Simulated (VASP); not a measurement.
Wanted: the native input for a VASP 6.6.1 run.

| Property | Result |
| --- | --- |
| Task | single point |
| Functional | PBE |
| Potentials or basis | VASP PAW PBE potentials, release 64 (Sn_d, O, H) |
| Cutoff | 520 eV |
| k mesh | 1 × 1 × 1, shifted |
| Occupations | fermi-dirac, width 0.01 eV |
| Spin | no spin polarisation |
| Dipole correction | no |
| Further INCAR settings | ALGO = Normal; EDIFF = 1e-06; NBANDS = 116 |

The structure of Sn7HO16 (a cell with a defect) lies in POSCAR:

```
Sn7HO16
1.0
    4.8271707500      4.8271707500      0.0000000000
   -4.8271707500      4.8271707500      0.0000000000
    0.0000000000      0.0000000000      6.4764427900
Sn O H
7 16 1
Direct
    0.0017747771      0.4998246329      0.2498783659
    0.4975404733     -0.0007786052      0.2494769907
   -0.0005780632     -0.0009425609     -0.0007246461
    0.5023895828      0.5023117508     -0.0030500721
    0.0065369303      0.4993449910      0.7472106239
    0.4960400059     -0.0051401932      0.7483721386
   -0.0018929263      0.0005326077      0.4990623704
   -0.0100728803      0.8064849998      0.2504102864
    0.4942998726      0.2980369468      0.2298256555
    0.0043832799      0.1927067812      0.2487898448
    0.5238756273      0.7023900766      0.2312575193
    0.3004688759     -0.0131176058     -0.0004986224
    0.8123468124      0.4905549272     -0.0020513709
    0.1946900480      0.5107846027     -0.0009523947
    0.6962470646      0.0072773133     -0.0014647429
   -0.0087479335      0.8064766241      0.7485553186
    0.4915366678      0.2933220395      0.7691289481
    0.0049023238      0.1923611496      0.7490197470
    0.5151538428      0.6969288509      0.7565445805
    0.3031980325     -0.0078589851      0.4979760839
    0.8000751070      0.4833215681      0.5020844229
    0.1859178213      0.5062797820      0.4962564486
    0.6924800217      0.0053672711      0.4995951115
    0.6683518599      0.5418372924      0.5066871365
```

One way to write it, as run:

INCAR

```
SYSTEM = Sn7HO16
PREC     = Accurate       ! precision mode
ENCUT    = 520            ! plane-wave cutoff, eV
EDIFF    = 1E-6           ! SCF threshold, eV
ISMEAR   = -1             ! smearing method
SIGMA    = 0.01           ! smearing width, eV
LREAL    = .FALSE.        ! projectors in reciprocal space
LASPH    = .TRUE.         ! aspherical terms in the spheres
NELM     = 120            ! most SCF steps
ALGO     = Normal         ! electronic algorithm
ISIF     = 2              ! what is computed and relaxed
LWAVE    = .FALSE.        ! write WAVECAR
LCHARG   = .FALSE.        ! write CHGCAR
GGA      = PE             ! functional
NBANDS   = 116            ! bands
GGA_COMPAT= .FALSE.
```

KPOINTS

```
Automatic mesh
0
Gamma
  1 1 1
  0.25 0.25 0.25
```

Potentials or basis: VASP PAW PBE potentials, release 64 (Sn_d, O, H).

Command:

```console
$ cat potpaw_PBE.64/Sn_d/POTCAR potpaw_PBE.64/O/POTCAR potpaw_PBE.64/H/POTCAR > POTCAR
$ mpirun -np 1 vasp_std > vasp.out
```

It gave:

```json
{
  "Pressure": "1.9 GPa",
  "Largest force": "0.134 eV/Å",
  "Band gap on the k mesh": "zero (an odd number of electrons rules out a gap without spin polarisation)"
}
```

Caveat: the k points lie up to 0.49 Å⁻¹ apart, too coarse for converged energies and pressures of a metal; spin-orbit coupling is left out, which moves the levels of the heavy elements; an odd number of electrons without spin polarisation forces a metal; a magnetic or distorted state may lie lower.

Run time: 7.1 min on 1 thread of Intel(R) Xeon(R) Processor (Emerald Rapids) (shared host), peak memory 0.39 GiB.
